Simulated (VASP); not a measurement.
A run of VASP 6.6.1:

INCAR

```
ALGO = Normal ; EDIFF = 1E-6
ENCUT = 500 ; GGA = PE
GGA_COMPAT = False ; ISIF = 2
ISMEAR = 0 ; LASPH = True
LCHARG = False ; LREAL = False
LWAVE = False ; NBANDS = 16
NELM = 120 ; PREC = Accurate
SIGMA = 0.02
```

File KPOINTS:

```
k-points
0
Gamma
  8 8 8
```

POSCAR

```
ZnSe
1.0
   -0.0236935273      2.8714371456      2.8951306728
    2.8714371456     -0.0236935273      2.8951306728
    2.8477436183      2.8477436183      0.0000000000
Zn Se
1 1
Direct
   -0.0012229004     -0.0012229004      0.0012229004
    0.2512229004      0.2512229004      0.2487770996
```

Potentials or basis: VASP PAW PBE potentials, release 64 (Zn, Se).

Run with:

```console
$ cat potpaw_PBE.64/Zn/POTCAR potpaw_PBE.64/Se/POTCAR > POTCAR
$ mpirun -np 1 vasp_std > vasp.out
```

Hardware: 1 thread of Intel Xeon 8481C, on a shared host.

How long does it take, and how much memory?

Wall time 56 s on 1 thread of Intel Xeon 8481C, on a shared host, peak memory 0.22 GiB. Counts: scf iterations 13, k points 95.
